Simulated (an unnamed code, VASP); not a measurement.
## Two plane-wave programs on Ga4TeO

The input INCAR:

```
ALGO = Normal ; EDIFF = 1E-6
EDIFFG = -0.04 ; ENCUT = 600
GGA = PE ; IBRION = 2
ISIF = 3 ; ISMEAR = 0
LASPH = T ; LCHARG = F
LREAL = F ; LWAVE = F
NELM = 60 ; NSW = 90
PREC = Accurate ; SIGMA = 0.1
```

The input KPOINTS:

```
k-points
0
Gamma
  4 4 4
```

File POSCAR:

```
Ga4TeO
1.0
    2.6982115800     -4.6768102700      0.0000000000
    2.6982115800      4.6768102700      0.0000000000
    0.0000000000      0.0000000000      4.3731824300
Ga Te O
4 1 1
Direct
    0.1700774500      0.8299225500      0.0000000000
    0.8299225500      0.1700774500      0.0000000000
    0.0000000000      0.5000000000      0.5000000000
    0.5000000000      0.0000000000      0.5000000000
    0.0000000000      0.0000000000      0.5000000000
    0.5000000000      0.5000000000      0.0000000000
```

Input for the unnamed code:

```yaml
crystal:
  lattice:
    - [2.69821158, -4.67681027, 0.0]
    - [2.69821158, 4.67681027, 0.0]
    - [0.0, 0.0, 4.37318243]
  atoms:
    - { symbol: Ga, position: [0.17007745, 0.82992255, 0.0] }
    - { symbol: Ga, position: [0.82992255, 0.17007745, 0.0] }
    - { symbol: Ga, position: [0.0, 0.5, 0.5] }
    - { symbol: Ga, position: [0.5, 0.0, 0.5] }
    - { symbol: Te, position: [0.0, 0.0, 0.5] }
    - { symbol: O, position: [0.5, 0.5, 0.0] }
basis:
  ecutwfc: 420
kpoints:
  mp_grid: { grid: [4, 4, 4] }
hamiltonian:
  xc: pbe
scf:
  occupations: { method: gaussian, width: 0.1 }
  lower_state_search: "off"
output:
  forces: true
  stress: true
  eigenvalues: true
relax:
  adjacent_minimum: "off"
  f_tol: 0.04
  max_steps: 70
  cell: { stress_tol: 0.4 }
```

Change from the starting cell: species swapped into the CeGaCu4 type (Cmmm, No. 65).

Alike in both runs: task relaxation of cell and atoms; functional PBE; k mesh 4 × 4 × 4; occupations gaussian, width 0.1 eV; no spin polarisation.

|  | VASP | unnamed code |
| --- | --- | --- |
| version | VASP 6.6.1 | unnamed code |
| potentials or method | VASP PAW PBE potentials, release 64 (Ga_d, Te, O) | scalar-relativistic, plane waves, PAW |
| plane-wave cutoff (eV) | 600 | 420 |
| valence electrons in the cell | 64 | 74 |

```csv
,VASP,unnamed code,unnamed code less VASP
"gap on the k mesh at the Fermi level, each at its own relaxed structure (eV)",none,none,-
relaxed volume (Å³/atom),22.20,22.06,-0.145
relaxed length of the cell vector where the two differ most in proportion (Å),5.289,4.656,-0.6330
```

A gap of «none» marks a metal or a gap that the smearing closes. VASP's potentials hold 64 valence electrons a cell and the unnamed code's 74, so a difference there can come from the potentials and not from the codes.

Neither program's run includes spin-orbit coupling. Noted on VASP's run: the volume moved by over 15 %.

How long it took:

- unnamed code: 142 s of wall time on 1 thread of an Arm Neoverse V1, started by `dft run input.yaml --threads 1 --pin off --max-ram 2560MiB --backend cpu --events-out ev --progress --plain --runs-dir out`.

Each time is that of a single run on a host shared with other jobs, which can slow it. The unnamed code's time covers its whole relaxation, of 17 steps. The unnamed code was a development build. These times show the scale of the cost.
